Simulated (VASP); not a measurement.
# Co (P6/mmm) in VASP: further runs

The runs below take Co through single point, with LDA.

Program: VASP 6.6.1. These are calculated values, not measurements. Logs are shortened: lines on timing, memory, paths and dates and some standing lists are left out, and cuts for length are marked.

## 1. The cell of the first run

Symmetry: P6/mmm, No. 191, hexagonal system. Conventional cell: a = 3.867 Å, b = 3.867 Å, c = 2.367 Å, α = 90.00°, β = 90.00°, γ = 120.00°. Co (site symmetry 6/mmm) has 14 Co at 2.37 to 2.53 Å within 3.1 Å. Co (site symmetry -6m2) has 11 Co at 2.23 to 2.53 Å within 3.0 Å.

## 2. Single point, LDA (volume scaled by 1.04)

The input, INCAR:

```
PREC = Accurate ; ENCUT = 600
EDIFF = 1E-6 ; ISMEAR = -1
SIGMA = 0.1 ; LREAL = False
LASPH = True ; NELM = 120
ALGO = Normal ; ISIF = 2
LWAVE = False ; LCHARG = False
NBANDS = 20 ; GGA_COMPAT = False
```

The input, KPOINTS:

```
regular mesh
0
Gamma
  11 11 15
```

The input, POSCAR:

```
Co
1.0
    3.8667837253      0.0000000000      0.0000000000
   -1.9333918627      3.3487329370      0.0000000000
    0.0000000000      0.0000000000      2.3672252054
Co
3
Direct
    0.0000000000      0.0000000000      0.0000000000
    0.3333333333      0.6666666667      0.5000000000
    0.6666666667      0.3333333333      0.5000000000
```

Potentials or basis: VASP PAW LDA potentials, release 64 (Co).

Command:

```sh
> cat potpaw_LDA.64/Co/POTCAR > POTCAR
> mpirun -np 1 vasp_std > vasp.out
```

OUTCAR:

```text
PREC = Accurate
   ENCUT = 600
   EDIFF = 1E-6
   ISMEAR = -1
   LREAL = False
   LASPH = True
   NELM = 120
   ISIF = 2

 ion  position               nearest neighbor table
   1  0.000  0.000  0.000-   2 2.53   3 2.53   2 2.53   3 2.53   2 2.53   2 2.53   3 2.53   3 2.53
                             3 2.53   3 2.53   2 2.53   2 2.53
   2  0.333  0.667  0.500-   3 2.23   3 2.23   3 2.23   1 2.53   1 2.53   1 2.53   1 2.53   1 2.53
                             1 2.53
   3  0.667  0.333  0.500-   2 2.23   2 2.23   2 2.23   1 2.53   1 2.53   1 2.53   1 2.53   1 2.53
                             1 2.53

  LATTYP: Found a hexagonal cell.
 ALAT       =     3.8667837253
 C/A-ratio  =     0.6121948817

  Lattice vectors:

 A1 = (   3.8667837253,   0.0000000000,   0.0000000000)
 A2 = (  -1.9333918627,   3.3487329370,   0.0000000000)
 A3 = (   0.0000000000,   0.0000000000,   2.3672252054)

Analysis of symmetry for initial positions (statically):
=====================================================================
 Subroutine PRICEL returns:
 Original cell was already a primitive cell.

 Routine SETGRP: Setting up the symmetry group for a
 hexagonal supercell.

 Subroutine GETGRP returns: Found 24 space group operations
 (whereof 24 operations were pure point group operations)
 out of a pool of 24 trial point group operations.

The static configuration has the point symmetry D_6h.

Analysis of symmetry for dynamics (positions and initial velocities):
=====================================================================
 Subroutine PRICEL returns:
 Original cell was already a primitive cell.

 Routine SETGRP: Setting up the symmetry group for a
 hexagonal supercell.

 Subroutine GETGRP returns: Found 24 space group operations
 (whereof 24 operations were pure point group operations)
 out of a pool of 24 trial point group operations.

The dynamic configuration has the point symmetry D_6h.

 Subroutine INISYM returns: Found 24 space group operations
 (whereof 24 operations are pure point group operations),
 and found     1 'primitive' translations

----------------------------------------------------------------------------------------

                                     Primitive cell

  volume of cell :      30.6528

  direct lattice vectors                    reciprocal lattice vectors
     3.866783725  0.000000000  0.000000000     0.258612860  0.149310205  0.000000000
    -1.933391863  3.348732937  0.000000000     0.000000000  0.298620409  0.000000000
     0.000000000  0.000000000  2.367225205     0.000000000  0.000000000  0.422435516

[... 85 lines left out ...]
   EDIFF  = 0.1E-05   stopping-criterion for ELM
   LREAL  =      F    real-space projection
   EDIFFG = 0.1E-04   stopping-criterion for IOM
   NSW    =      0    number of steps for IOM
   IBRION =     -1    ionic relax: 0-MD 1-quasi-New 2-CG
   NFREE  =      0    steps in history (QN), initial steepest desc. (CG)
   ISIF   =      2    stress and relaxation
   ISYM   =      2    0-nonsym 1-usesym 2-fastsym
   POTIM  = 0.5000    time-step for ionic-motion
   TEBEG  =    0.0;   TEEND  =   0.0 temperature during run
   PSTRESS=    0.0 pullay stress
   NELECT =      27.0000    total number of electrons
   NUPDOWN=      -1.0000    fix difference up-down
   EMIN   =  10.00;   EMAX   =-10.00  energy-range for DOS
   EFERMI =   0.00;   METHOD = LEGACY
   ISMEAR =    -1;   SIGMA  =   0.10  broadening in eV -4-tet -1-fermi 0-gaus
   EFERMI_NEDOS =   21; number of points for ismear=-14 and -15
   IALGO  =     38    algorithm
   IMIX   =      4    mixing-type and parameters
     AMIX     =   0.40;   BMIX     =  1.00
     AMIX_MAG =   1.60;   BMIX_MAG =  1.00
  volume/ion in A,a.u.               =      10.22        68.95
  Fermi-wavevector in a.u.,A,eV,Ry     =   1.569300  2.965548 33.507120  2.462704
  Thomas-Fermi vector in A             =   2.671203
   LORBIT       =      0    0 simple, 1 ext, 2 COOP (PROOUT), +10 PAW based schemes
   GGA     = CA    functional components
   LHFCALC =     F    Hartree Fock is set to
   AEXX    =    0.0000 exact exchange contribution
   IVDW    =     0    specifies the selected vdW correction
   LEPSILON=     F    determine dielectric tensor
   LRPA    =     F    only Hartree local field effects (RPA)
 non-spin polarized calculation
  energy-cutoff  :      600.00
  volume of cell :       30.65
 maximum number of plane-waves:      1048
 NGX is ok and might be reduce to    32
   NGX = 15   NGY = 15   NGZ =  9

 number of electron      26.9999994 magnetization

 Free energy of the ion-electron system (eV)
  ---------------------------------------------------
  ext. energy  EPLUGINS =         0.00000000
  ---------------------------------------------------
  free energy    TOTEN  =       -23.72185352 eV

  energy without entropy =      -23.43281924  energy(sigma->0) =      -23.57733638

 E-fermi :  10.7975     XC(G=0): -14.0981

 val. band max:       10.7965147070   @ k =   0.3636   0.0909   0.4667
 cond. band min:      10.7982223892   @ k =   0.1818  -0.0000   0.2000
 fundamental gap:      0.0017076822
 Fermi energy:        10.7975478798

 k-point     1 :       0.0000    0.0000    0.0000
  band No.  band energies     occupation
      1       1.6296      2.00000
      2       6.4300      2.00000
      3       7.7945      2.00000
      4       7.7945      2.00000
      5       7.7979      2.00000
      6       7.7979      2.00000
[... 541 lines left out ...]
     19      19.5544      0.00000
     20      21.2478      0.00000

 [... further k-points ...]

------------------------ aborting loop because EDIFF is reached ----------------------------------------

  FORCE on cell =-STRESS in cart. coord.  units (eV):
  Direction    XX          YY          ZZ          XY          YZ          ZX
  --------------------------------------------------------------------------------------
  -------------------------------------------------------------------------------------
  Total       -2.2001601     -2.2001601     -1.9895539      0.0000000      0.0000000      0.0000000
  in kB     -114.9992178   -114.9992178   -103.9911361      0.0000000      0.0000000      0.0000000
  external PRESSURE =    -111.3298572 kB  Pullay stress =       0.0000000 kB

 VOLUME and BASIS-vectors are now :
 -----------------------------------------------------------------------------
  energy-cutoff  :      600.00
  volume of cell :       30.65
      direct lattice vectors                 reciprocal lattice vectors
     3.866783725  0.000000000  0.000000000     0.258612860  0.149310205  0.000000000
    -1.933391863  3.348732937  0.000000000     0.000000000  0.298620409  0.000000000
     0.000000000  0.000000000  2.367225205     0.000000000  0.000000000  0.422435516

 POSITION                                       TOTAL-FORCE (eV/Angst)
 -----------------------------------------------------------------------------------
      0.00000      0.00000      0.00000        -0.000000     -0.000000      0.000000
     -0.00000      2.23249      1.18361        -0.000000      0.000000      0.000000
      1.93339      1.11624      1.18361         0.000000      0.000000      0.000000
 -----------------------------------------------------------------------------------
    total drift:                               -0.000000      0.000000     -0.000000

  FREE ENERGIE OF THE ION-ELECTRON SYSTEM (eV)
  ---------------------------------------------------
  free  energy   TOTEN  =       -23.7218535205 eV

  energy  without entropy=      -23.4328192406  energy(sigma->0) =      -23.57733638
```

stdout:

```text
POSCAR found type information on POSCAR Co
 POSCAR found :  1 types and       3 ions
 scaLAPACK will be used
 LDA part: xc-table for (Slater(with rela. corr.)+CA(PZ))
 , standard interpolation
 POSCAR, INCAR and KPOINTS ok, starting setup
 FFT: planning ... GRIDC
 FFT: planning ... GRID_SOFT
 FFT: planning ... GRID
 WAVECAR not read
 entering main loop
```

It took 56 s on 1 thread of Intel Xeon 6975P-C, shared host; peak memory 0.19 GiB.

Results:

| Item | Value |
| --- | --- |
| Free energy | -23.7219 eV |
| Pressure | -11.1 GPa |

Stress tensor (GPa, compression positive):
```
-11.50   0.00   0.00
  0.00 -11.50   0.00
  0.00   0.00 -10.40
```

Levels at points of the mesh, in eV from the Fermi level:
```csv
k point,band 10,band 11,band 12,band 13,band 14,band 15,band 16,band 17,band 18,band 19
"(0.00, 0.00, 0.00)",-1.62,-1.01,-1.01,-0.98,-0.98,0.47,0.47,7.22,7.22,7.25
```

Caveat: the run has no spin polarisation. Spin polarisation is off, so any magnetic state and its effect on volume and gap are missing.

## 3. Single point, LDA (volume scaled by 1.08)

The input, INCAR:

```
PREC     = Accurate       # precision mode
ENCUT    = 600            # plane-wave cutoff, eV
EDIFF    = 1E-6           # SCF threshold, eV
ISMEAR   = -1             # smearing method
SIGMA    = 0.1            # smearing width, eV
LREAL    = F              # projectors in reciprocal space
LASPH    = T              # aspherical terms in the spheres
NELM     = 120            # most SCF steps
ALGO     = Normal         # electronic algorithm
ISIF     = 2              # what is computed and relaxed
LWAVE    = F              # write WAVECAR
LCHARG   = T              # write CHGCAR
GGA      = CA             # functional
LELF     = T              # ELF
LVHAR    = T            
NBANDS   = 20             # bands
GGA_COMPAT= F
```

KPOINTS is that of step 2.

The input, POSCAR:

```
Co
1.0
    3.9157355514      0.0000000000      0.0000000000
   -1.9578677757      3.3911264620      0.0000000000
    0.0000000000      0.0000000000      2.3971932628
Co
3
Direct
    0.0000000000      0.0000000000      0.0000000000
    0.3333333333      0.6666666667      0.5000000000
    0.6666666667      0.3333333333      0.5000000000
```

Potentials or basis: VASP PAW LDA potentials, release 64 (Co).

Command:

```sh
> cat potpaw_LDA.64/Co/POTCAR > POTCAR
> mpirun -np 1 vasp_std > vasp.out
```

Wall time 56 s (1 thread of Intel Xeon 6975P-C, shared host); peak memory 0.2 GiB.

Results (log left out):

```yaml
Free_energy: -23.6076 eV
Pressure: -19.3 GPa
```

Stress tensor (GPa, compression positive):
```
-19.85   0.00   0.00
  0.00 -19.85   0.00
  0.00   0.00 -18.29
```

Levels at points of the mesh, in eV from the Fermi level:
```tsv
k point	band 10	band 11	band 12	band 13	band 14	band 15	band 16	band 17	band 18	band 19
(0.00, 0.00, 0.00)	-1.53	-0.95	-0.95	-0.92	-0.92	0.45	0.45	7.01	7.01	7.04
```

Caveat: the run has no spin polarisation. Spin polarisation is off, so any magnetic state and its effect on volume and gap are missing.
